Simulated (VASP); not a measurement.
# RbNa2 (Fm-3m) in VASP: notebook, part 2 of 2

VASP 6.6.1.

## 3. Single point, PBE

This run uses another cell than the first one, of 65.78 Å³/atom.

File INCAR:

```
SYSTEM = RbNa2
ALGO     = Normal         ! electronic algorithm
EDIFF    = 1E-6           ! SCF threshold, eV
ENCUT    = 520            ! plane-wave cutoff, eV
GGA      = PE             ! functional
ISIF     = 2              ! what is computed and relaxed
ISMEAR   = 0              ! smearing method
LASPH    = .True.         ! aspherical terms in the spheres
LCHARG   = .False.        ! write CHGCAR
LREAL    = .False.        ! projectors in reciprocal space
LWAVE    = .False.        ! write WAVECAR
NBANDS   = 18             ! bands
NELM     = 80             ! most SCF steps
PREC     = Accurate       ! precision mode
SIGMA    = 0.1            ! smearing width, eV
```

File KPOINTS:

```
k-points
0
Gamma
  4 4 4
  0 0 0
```

File POSCAR:

```
RbNa2
1.0
    0.0000000000      4.6210151118      4.6210151118
    4.6210151118      0.0000000000      4.6210151118
    4.6210151118      4.6210151118      0.0000000000
Rb Na
1 2
Direct
    0.0000000000      0.0000000000      0.0000000000
    0.2500000000      0.2500000000      0.2500000000
    0.7500000000      0.7500000000      0.7500000000
```

Potentials or basis: VASP PAW PBE potentials, release 64 (Rb_sv, Na_pv).

On the command line:

```sh
cat potpaw_PBE.64/Rb_sv/POTCAR potpaw_PBE.64/Na_pv/POTCAR > POTCAR
mpirun -np 1 vasp_std > vasp.out
```

OUTCAR:

```text
SYSTEM = RbNa2
   EDIFF = 1E-6
   ENCUT = 520
   GGA = PE
   ISIF = 2
   ISMEAR = 0
   LASPH = .True.
   LREAL = .False.
   NELM = 80
   PREC = Accurate

 ion  position               nearest neighbor table
   1  0.000  0.000  0.000-   3 4.00   3 4.00   3 4.00   2 4.00   3 4.00   2 4.00   2 4.00   2 4.00

   2  0.250  0.250  0.250-   1 4.00   1 4.00   1 4.00   1 4.00
   3  0.750  0.750  0.750-   1 4.00   1 4.00   1 4.00   1 4.00

  LATTYP: Found a face centered cubic cell.
 ALAT       =     9.2420302236

  Lattice vectors:

 A1 = (   0.0000000000,   4.6210151118,   4.6210151118)
 A2 = (   4.6210151118,   0.0000000000,   4.6210151118)
 A3 = (   4.6210151118,   4.6210151118,   0.0000000000)

Analysis of symmetry for initial positions (statically):
=====================================================================
 Subroutine PRICEL returns:
 Original cell was already a primitive cell.

 Routine SETGRP: Setting up the symmetry group for a
 face centered cubic supercell.

 Subroutine GETGRP returns: Found 48 space group operations
[... 147 lines left out ...]
  free energy    TOTEN  =        -2.85080082 eV

  energy without entropy =       -2.83383922  energy(sigma->0) =       -2.84232002

 E-fermi :  -0.4669     XC(G=0):  -5.5053

 val. band max:       -0.5304120491   @ k =   0.5000   0.2500   0.0000
 cond. band min:      -0.2408954971   @ k =  -0.2500   0.2500   0.0000
 fundamental gap:      0.2895165520
 Fermi energy:        -0.4669379187

 k-point     1 :       0.0000    0.0000    0.0000
  band No.  band energies     occupation
      1     -29.1060      2.00000
      2     -25.7622      2.00000
      3     -25.7622      2.00000
      4     -25.7622      2.00000
      5     -25.7609      2.00000
      6     -25.7609      2.00000
[... 145 lines left out ...]
      5     -25.7616      2.00000
      6     -25.7607      2.00000
[... 10 lines left out ...]
     17       2.9848      0.00000
     18       3.3825      0.00000

------------------------ aborting loop because EDIFF is reached ----------------------------------------

  FORCE on cell =-STRESS in cart. coord.  units (eV):
  Direction    XX          YY          ZZ          XY          YZ          ZX
  --------------------------------------------------------------------------------------
  -------------------------------------------------------------------------------------
  Total        0.0627864      0.0627864      0.0627864      0.0000000      0.0000000     -0.0000000
  in kB        0.5097224      0.5097224      0.5097224      0.0000000      0.0000000     -0.0000000
  external PRESSURE =       0.5097224 kB  Pullay stress =       0.0000000 kB

 VOLUME and BASIS-vectors are now :
 -----------------------------------------------------------------------------
  energy-cutoff  :      520.00
  volume of cell :      197.35
      direct lattice vectors                 reciprocal lattice vectors
     0.000000000  4.621015112  4.621015112    -0.108201334  0.108201334  0.108201334
     4.621015112  0.000000000  4.621015112     0.108201334 -0.108201334  0.108201334
     4.621015112  4.621015112  0.000000000     0.108201334  0.108201334 -0.108201334

 POSITION                                       TOTAL-FORCE (eV/Angst)
 -----------------------------------------------------------------------------------
      0.00000      0.00000      0.00000        -0.000000     -0.000000     -0.000000
      2.31051      2.31051      2.31051        -0.000000     -0.000000     -0.000000
      6.93152      6.93152      6.93152         0.000000      0.000000      0.000000
 -----------------------------------------------------------------------------------
    total drift:                               -0.000000     -0.000000     -0.000000

  FREE ENERGIE OF THE ION-ELECTRON SYSTEM (eV)
  ---------------------------------------------------
  free  energy   TOTEN  =        -2.8508008200 eV

  energy  without entropy=       -2.8338392249  energy(sigma->0) =       -2.84232002
```

OSZICAR:

```text
N       E                     dE             d eps       ncg     rms          rms(c)
DAV:   1     0.157341077949E+03    0.15734E+03   -0.10684E+04   320   0.105E+03
DAV:   2     0.102286777339E+02   -0.14711E+03   -0.14537E+03   298   0.260E+02
DAV:   3    -0.235037462947E+01   -0.12579E+02   -0.12064E+02   358   0.813E+01
DAV:   4    -0.284193094996E+01   -0.49156E+00   -0.48974E+00   460   0.141E+01
DAV:   5    -0.285499594160E+01   -0.13065E-01   -0.13061E-01   404   0.148E+00    0.211E+00
DAV:   6    -0.285246057844E+01    0.25354E-02   -0.52710E-03   430   0.407E-01    0.127E+00
DAV:   7    -0.285080074346E+01    0.16598E-02   -0.99848E-03   376   0.452E-01    0.725E-02
DAV:   8    -0.285079632237E+01    0.44211E-05   -0.10227E-03   440   0.182E-01    0.270E-02
DAV:   9    -0.285079805780E+01   -0.17354E-05   -0.27175E-05   348   0.315E-02    0.133E-02
DAV:  10    -0.285080046615E+01   -0.24084E-05   -0.97832E-06   404   0.343E-02    0.379E-03
DAV:  11    -0.285080081997E+01   -0.35382E-06   -0.75881E-07   280   0.691E-03
   1 F= -.28508008E+01 E0= -.28423200E+01  d E =-.169616E-01
```

Wall time 48 s (1 thread of Intel Xeon 8259CL, shared host); peak memory 0.34 GiB.

What came out:

| Quantity | Value |
| --- | --- |
| Free energy | -2.8508 eV |
| Pressure | 0.1 GPa |
| Band gap on the k mesh | zero (an odd number of electrons rules out a gap without spin polarisation) |

Levels at points of the mesh, in eV from the Fermi level:
| k point | band 9 | band 10 | band 11 | band 12 | band 13 | band 14 |
| --- | --- | --- | --- | --- | --- | --- |
| (0.00, 0.00, 0.00) | -12.74 | -12.74 | -2.18 | 1.85 | 1.85 | 1.85 |
| (0.50, 0.00, 0.00) | -12.74 | -12.74 | -0.95 | -0.61 | 1.93 | 1.93 |
| (0.50, 0.50, 0.00) | -12.74 | -12.74 | -0.46 | -0.14 | 0.56 | 1.49 |

The gap in the log of VASP goes by the Fermi energy; the results here count the filled bands.